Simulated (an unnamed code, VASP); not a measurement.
# CuO in VASP and in the unnamed code

The input INCAR:

```
SYSTEM = CuO
PREC = Accurate
ENCUT = 600
EDIFF = 1E-6
ISMEAR = 0
SIGMA = 0.1
LREAL = .False.
LASPH = .True.
NELM = 100
ALGO = Normal
ISIF = 3
LWAVE = .False.
LCHARG = .False.
GGA = PS
IBRION = 2
NSW = 100
EDIFFG = -0.005
```

Contents of KPOINTS:

```
Automatic mesh
0
Gamma
  14 14 8
  0 0 0
```

File POSCAR:

```
CuO
1.0
    1.9909680000     -2.1535500000      0.0000000000
    1.9909680000      2.1535500000      0.0000000000
    0.0000000000      0.0000000000      5.1559280000
Cu O
2 2
Direct
    0.0000000000      0.5000000000      0.0000000000
    0.5000000000      0.0000000000      0.5000000000
    0.5000000000      0.5000000000      0.2500000000
    0.5000000000      0.5000000000      0.7500000000
```

Input for the unnamed code:

```yaml
crystal:
  lattice:
    - [1.990968, -2.15355, 0.0]
    - [1.990968, 2.15355, 0.0]
    - [0.0, 0.0, 5.155928]
  atoms:
    - { symbol: Cu, position: [0.0, 0.5, 0.0] }
    - { symbol: Cu, position: [0.5, 0.0, 0.5] }
    - { symbol: O, position: [0.5, 0.5, 0.25] }
    - { symbol: O, position: [0.5, 0.5, 0.75] }
basis:
  ecutwfc: 420
kpoints:
  mp_grid: { grid: [14, 14, 8] }
hamiltonian:
  xc: pbesol
scf:
  occupations: { method: gaussian, width: 0.1 }
output:
  forces: true
  stress: true
  eigenvalues: true
relax:
  adjacent_minimum: "off"
  f_tol: 0.005
  max_steps: 80
  cell: { stress_tol: 0.05 }
```

Alike in both runs: task relaxation of cell and atoms; functional PBEsol; k mesh 14 × 14 × 8; occupations gaussian, width 0.1 eV; no spin polarisation.

|  | VASP | unnamed code |
| --- | --- | --- |
| version | VASP 6.6.1 | unnamed code |
| potentials or method | VASP PAW PBE potentials, release 64 (Cu, O) | scalar-relativistic, plane waves, PAW |
| plane-wave cutoff (eV) | 600 | 420 |
| valence electrons in the cell | 34 | 50 |

|  | VASP | unnamed code | unnamed code less VASP |
| --- | --- | --- | --- |
| gap on the k mesh at the Fermi level, each at its own relaxed structure (eV) | none | none | - |
| relaxed volume (Å³/atom) | 10.70 | 10.66 | -0.034 |
| relaxed length of the cell vector where the two differ most in proportion (Å) | 5.104 | 5.092 | -0.0118 |

VASP's potentials were made for PBE, not for PBEsol. A gap of «none» marks a metal or a gap that the smearing closes. VASP's potentials hold 34 valence electrons a cell and the unnamed code's 50, so a difference there can come from the potentials and not from the codes.

How long it took:

- unnamed code: 297 s of wall time on 1 thread of an Arm Neoverse N1, started by `dft run input.yaml --threads 1 --pin off --max-ram 2560MiB --backend cpu --events-out ev --progress --plain --runs-dir out`.

Each time is that of a single run on a shared host, so it is rough. The unnamed code's time covers its whole relaxation, of 10 steps. The unnamed code was a development build.
